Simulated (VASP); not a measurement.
# Zn (P2_1/m) in VASP: single point with PBE

Aim: the single point of Zn with PBE.

Program: VASP 6.6.1. These are calculated values, not measurements. Logs are shortened: lines on timing, memory, paths and dates and some standing lists are left out, and cuts for length are marked.

### 1 The cell of the first run

The structure is monoclinic, space group P2_1/m (No. 11). The conventional cell has a = 2.665 Å, b = 4.947 Å, c = 2.665 Å, α = 90.00°, β = 120.00°, γ = 90.00°. Within 3.5 Å of Zn (site symmetry m) lie 12 Zn at 2.66 to 3.02 Å.

### 2 Single point, PBE (atom 1 (Zn) moved by (-0.100, -0.200) A along x and y)

Contents of INCAR:

```
SYSTEM = Zn
ALGO     = Fast           ! electronic algorithm
EDIFF    = 1E-7           ! SCF threshold, eV
ENCUT    = 520            ! plane-wave cutoff, eV
GGA      = PE             ! functional
ISIF     = 2              ! what is computed and relaxed
ISMEAR   = 0              ! smearing method
LASPH    = .True.         ! aspherical terms in the spheres
LCHARG   = .False.        ! write CHGCAR
LREAL    = .False.        ! projectors in reciprocal space
LWAVE    = .False.        ! write WAVECAR
NBANDS   = 19             ! bands
NELM     = 100            ! most SCF steps
PREC     = Accurate       ! precision mode
SIGMA    = 0.15           ! smearing width, eV
```

Contents of KPOINTS:

```
k-points
0
Gamma
  24 24 10
  0 0 0
```

Contents of POSCAR:

```
Zn
1.0
    2.6647980532      0.0000000000      0.0000000000
   -1.3323990266      2.3077828100      0.0000000000
    0.0000000000      0.0000000000      4.9467000000
Zn
2
Direct
    0.2524754036      0.5800033987      0.2500000000
    0.6666666667      0.3333333333      0.7500000000
```

Potentials or basis: VASP PAW PBE potentials, release 64 (Zn).

On the command line:

```
$ cat potpaw_PBE.64/Zn/POTCAR > POTCAR
$ mpirun -np 1 vasp_std > vasp.out
```

OUTCAR:

```text
SYSTEM = Zn
   EDIFF = 1E-7
   ENCUT = 520
   GGA = PE
   ISIF = 2
   ISMEAR = 0
   LASPH = .True.
   LREAL = .False.
   NELM = 100
   PREC = Accurate

 ion  position               nearest neighbor table
   1  0.252  0.580  0.250-   2 2.82   2 2.82   2 2.91   2 2.91   2 3.02   2 3.02
   2  0.667  0.333  0.750-   1 2.82   1 2.82   1 2.91   1 2.91   1 3.02   1 3.02

  LATTYP: Found a hexagonal cell.
 ALAT       =     2.6647980532
 C/A-ratio  =     1.8563132745

  Lattice vectors:

 A1 = (   2.6647980532,   0.0000000000,   0.0000000000)
 A2 = (  -1.3323990266,   2.3077828100,   0.0000000000)
 A3 = (   0.0000000000,   0.0000000000,   4.9467000000)

Analysis of symmetry for initial positions (statically):
=====================================================================
 Subroutine PRICEL returns:
 Original cell was already a primitive cell.

 Routine SETGRP: Setting up the symmetry group for a
 hexagonal supercell.

 Subroutine GETGRP returns: Found  4 space group operations
 (whereof  1 operations were pure point group operations)
 out of a pool of 24 trial point group operations.

The static configuration has the point symmetry C_1 .
 The point group associated with its full space group is C_2h.

Analysis of symmetry for dynamics (positions and initial velocities):
=====================================================================
 Subroutine PRICEL returns:
 Original cell was already a primitive cell.

 Routine SETGRP: Setting up the symmetry group for a
 hexagonal supercell.

 Subroutine GETGRP returns: Found  4 space group operations
 (whereof  1 operations were pure point group operations)
 out of a pool of 24 trial point group operations.

The dynamic configuration has the point symmetry C_1 .
 The point group associated with its full space group is C_2h.

 Subroutine INISYM returns: Found  4 space group operations
 (whereof  1 operations are pure point group operations),
 and found     1 'primitive' translations

----------------------------------------------------------------------------------------

                                     Primitive cell

  volume of cell :      30.4211

  direct lattice vectors                    reciprocal lattice vectors
     2.664798053  0.000000000  0.000000000     0.375262958  0.216658170  0.000000000
    -1.332399027  2.307782810  0.000000000     0.000000000  0.433316340  0.000000000
     0.000000000  0.000000000  4.946700000     0.000000000  0.000000000  0.202154972

  length of vectors
     2.664798053  2.664798053  4.946700000     0.433316340  0.433316340  0.202154972

  position of ions in fractional coordinates (direct lattice)
[... 79 lines left out ...]
   EDIFF  = 0.1E-06   stopping-criterion for ELM
   LREAL  =      F    real-space projection
   EDIFFG = 0.1E-05   stopping-criterion for IOM
   NSW    =      0    number of steps for IOM
   IBRION =     -1    ionic relax: 0-MD 1-quasi-New 2-CG
   NFREE  =      0    steps in history (QN), initial steepest desc. (CG)
   ISIF   =      2    stress and relaxation
   ISYM   =      2    0-nonsym 1-usesym 2-fastsym
   POTIM  = 0.5000    time-step for ionic-motion
   TEBEG  =    0.0;   TEEND  =   0.0 temperature during run
   PSTRESS=    0.0 pullay stress
   NELECT =      24.0000    total number of electrons
   NUPDOWN=      -1.0000    fix difference up-down
   EMIN   =  10.00;   EMAX   =-10.00  energy-range for DOS
   EFERMI =   0.00;   METHOD = LEGACY
   ISMEAR =     0;   SIGMA  =   0.15  broadening in eV -4-tet -1-fermi 0-gaus
   EFERMI_NEDOS =   21; number of points for ismear=-14 and -15
   IALGO  =     68    algorithm
   IMIX   =      4    mixing-type and parameters
     AMIX     =   0.40;   BMIX     =  1.00
     AMIX_MAG =   1.60;   BMIX_MAG =  1.00
  volume/ion in A,a.u.               =      15.21       102.65
  Fermi-wavevector in a.u.,A,eV,Ry     =   1.512703  2.858594 31.133805  2.288270
  Thomas-Fermi vector in A             =   2.622592
   LORBIT       =      0    0 simple, 1 ext, 2 COOP (PROOUT), +10 PAW based schemes
   GGA     = PE    functional components
   LHFCALC =     F    Hartree Fock is set to
   AEXX    =    0.0000 exact exchange contribution
   IVDW    =     0    specifies the selected vdW correction
   LEPSILON=     F    determine dielectric tensor
   LRPA    =     F    only Hartree local field effects (RPA)
 non-spin polarized calculation
 RMM-DIIS sequential band-by-band and
 Gauss-broadening in eV      SIGMA  =   0.15
  energy-cutoff  :      520.00
  volume of cell :       30.42
 maximum number of plane-waves:       855
   NGX =  9   NGY =  9   NGZ = 19

 number of electron      24.0000008 magnetization

 Free energy of the ion-electron system (eV)
  ---------------------------------------------------
  ext. energy  EPLUGINS =         0.00000000
  ---------------------------------------------------
  free energy    TOTEN  =        -2.20416443 eV

  energy without entropy =       -2.20005117  energy(sigma->0) =       -2.20210780

 E-fermi :   3.1216     XC(G=0): -11.5503

 val. band max:        3.1170861321   @ k =  -0.3333   0.2917   0.0000
 cond. band min:       3.1225386394   @ k =  -0.2917   0.2083   0.1000
 fundamental gap:      0.0054525073
 Fermi energy:         3.1215737058

 k-point     1 :       0.0000    0.0000    0.0000
  band No.  band energies     occupation
      1      -7.2887      2.00000
      2      -5.4913      2.00000
      3      -4.8281      2.00000
      4      -4.5833      2.00000
      5      -4.5566      2.00000
      6      -4.5323      2.00000
[... 505 lines left out ...]
      6      -4.3788      2.00000
[... 11 lines left out ...]
     18      17.7616      0.00000
     19      19.7922      0.00000

 [... further k-points ...]

------------------------ aborting loop because EDIFF is reached ----------------------------------------

  FORCE on cell =-STRESS in cart. coord.  units (eV):
  Direction    XX          YY          ZZ          XY          YZ          ZX
  --------------------------------------------------------------------------------------
  -------------------------------------------------------------------------------------
  Total       -0.1658242     -0.0008725      0.3207701     -0.0184104      0.0000000      0.0000000
  in kB       -8.7334062     -0.0459536     16.8938908     -0.9696119      0.0000000      0.0000000
  external PRESSURE =       2.7048437 kB  Pullay stress =       0.0000000 kB

 VOLUME and BASIS-vectors are now :
 -----------------------------------------------------------------------------
  energy-cutoff  :      520.00
  volume of cell :       30.42
      direct lattice vectors                 reciprocal lattice vectors
     2.664798053  0.000000000  0.000000000     0.375262958  0.216658170  0.000000000
    -1.332399027  2.307782810  0.000000000     0.000000000  0.433316340  0.000000000
     0.000000000  0.000000000  4.946700000     0.000000000  0.000000000  0.202154972

 POSITION                                       TOTAL-FORCE (eV/Angst)
 -----------------------------------------------------------------------------------
     -0.10000      1.33852      1.23667         0.073941      0.084177      0.000000
      1.33240      0.76926      3.71002        -0.073941     -0.084177      0.000000
 -----------------------------------------------------------------------------------
    total drift:                                0.000003     -0.000239     -0.000001

  FREE ENERGIE OF THE ION-ELECTRON SYSTEM (eV)
  ---------------------------------------------------
  free  energy   TOTEN  =        -2.2041644252 eV

  energy  without entropy=       -2.2000511728  energy(sigma->0) =       -2.20210780
```

stdout:

```text
POSCAR found type information on POSCAR Zn
 POSCAR found :  1 types and       2 ions
 scaLAPACK will be used
 LDA part: xc-table for (Slater+PW92), standard interpolation
 POSCAR, INCAR and KPOINTS ok, starting setup
[... 40 lines left out ...]
 num prob  num prob  num prob  num prob  num prob  num prob  num prob  num prob  num prob  num prob  num prob  num prob  num prob  num prob  num prob  num prob  num prob  num prob  num prob  num prob  num prob  num prob  num prob  num prob  num prob  num prob  num prob WARNING in EDDRMM: call to ZHEGV failed, returncode =   8  4     17
 num prob  num prob  num prob  num prob  num prob WARNING in EDDRMM: call to ZHEGV failed, returncode =   8  4     19
WARNING in EDDRMM: call to ZHEGV failed, returncode =   8  4     18
 num prob WARNING in EDDRMM: call to ZHEGV failed, returncode =   8  4     19
 num prob  num prob  num prob  num prob  num prob  num prob RMM:  14    -0.220416442517E+01    0.28987E-07   -0.38617E-08 42394   0.227E-03
```

Run time: 12 min. Hardware: 1 thread of Intel Xeon Platinum 8488C (Sapphire Rapids), shared host; peak memory 0.83 GiB.

What came out:

```yaml
Free_energy: -2.2042 eV
Pressure: 0.3 GPa
Largest_force: 0.112 eV/Å
Band_gap_on_the_k_mesh: zero (bands 12 and 13 overlap by 4.54 eV)
```

Forces on the atoms (eV/Å):
```
Zn   0.074  0.084  0.000
Zn  -0.074 -0.084  0.000
```

Stress tensor (GPa, compression positive):
```
-0.87 -0.10  0.00
-0.10  0.00  0.00
 0.00  0.00  1.69
```

Levels at points of the mesh, in eV from the Fermi level:
```tsv
k point	band 9	band 10	band 11	band 12	band 13	band 14	band 15	band 16
(0.00, 0.00, 0.00)	-7.25	-7.17	-7.06	-3.64	-3.05	13.61	17.09	17.26
(0.50, 0.00, 0.00)	-6.94	-6.91	-2.71	-2.35	2.98	3.72	4.03	5.15
(0.00, 0.50, 0.00)	-6.92	-6.92	-2.97	-2.00	2.27	3.07	4.40	6.22
(0.50, 0.50, 0.00)	-6.93	-6.91	-2.84	-2.19	2.64	3.56	4.06	5.66
(0.00, 0.00, 0.50)	-7.20	-7.20	-7.19	-7.19	4.58	4.58	18.69	18.69
(0.50, 0.00, 0.50)	-6.92	-6.92	-1.97	-1.97	0.23	0.23	9.90	9.90
(0.00, 0.50, 0.50)	-6.92	-6.92	-1.72	-1.72	-0.10	-0.10	10.48	10.48
(0.50, 0.50, 0.50)	-6.92	-6.92	-1.88	-1.88	0.12	0.12	10.09	10.09
```

Caveat: the cell differs from its parent crystal (atom 1 (Zn) moved by (-0.100, -0.200) A along x and y).
